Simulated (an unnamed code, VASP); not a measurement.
# One calculation of Li3SiN2, two programs

```
Li Si N
1.0
     3.20679    0.00000    0.00000
     0.00000    3.20679    0.00000
     0.00000    0.00000    5.06398
Li Si N
3 1 2
Direct
  0.50000 0.00000 0.00858
  0.00000 0.50000 0.00858
  0.00000 0.00000 0.35839
  0.50000 0.50000 0.61127
  0.50000 0.50000 0.27501
  0.00000 0.00000 0.73816
```

Change from the starting cell: species swapped into the Zr2P3S type (P4mm, No. 99).

Alike in both runs: functional PBE; k mesh 6 × 6 × 4; occupations gaussian, width 0.1 eV; no spin polarisation.

The unnamed code relaxed the structure, and its values are those at the end. VASP's run is a single point on that final structure, the one shown.

|  | VASP | unnamed code |
| --- | --- | --- |
| version | VASP 6.6.1 | unnamed code |
| potentials or method | VASP PAW PBE potentials, release 64 (Li_sv, Si, N) | scalar-relativistic, plane waves, PAW |
| plane-wave cutoff (eV) | 520 | 420 |
| valence electrons in the cell | 23 | 23 |

|  | VASP | unnamed code | unnamed code less VASP |
| --- | --- | --- | --- |
| gap on the k mesh at the Fermi level (eV) | none | none | - |
| rms of the force components (eV/Å) | 0.009 | 0.006 | -0.0035 |

A gap of «none» marks a metal or a gap that the smearing closes.

Noted on VASP's run: the cutoff is under 1.25 times that of the potentials, so the pressure is a little rough.

Run times:

|  | unnamed code | VASP |
| --- | --- | --- |
| wall time | 49 s | not given |
| run on | 1 thread | 1 core |
| processor | Arm Neoverse V1 | AMD EPYC 9R45 (Zen 5) |
| launch command | `dft run input.yaml --threads 1 --pin off --max-ram 2560MiB --backend cpu --events-out ev --progress --plain --runs-dir out` | `mpirun -np 1 vasp_std > vasp.out` |

Each run was timed once on a host shared with other jobs, which can slow it. The unnamed code's time covers its whole relaxation, of 12 steps. The unnamed code was a development build. These times show the scale of the cost.
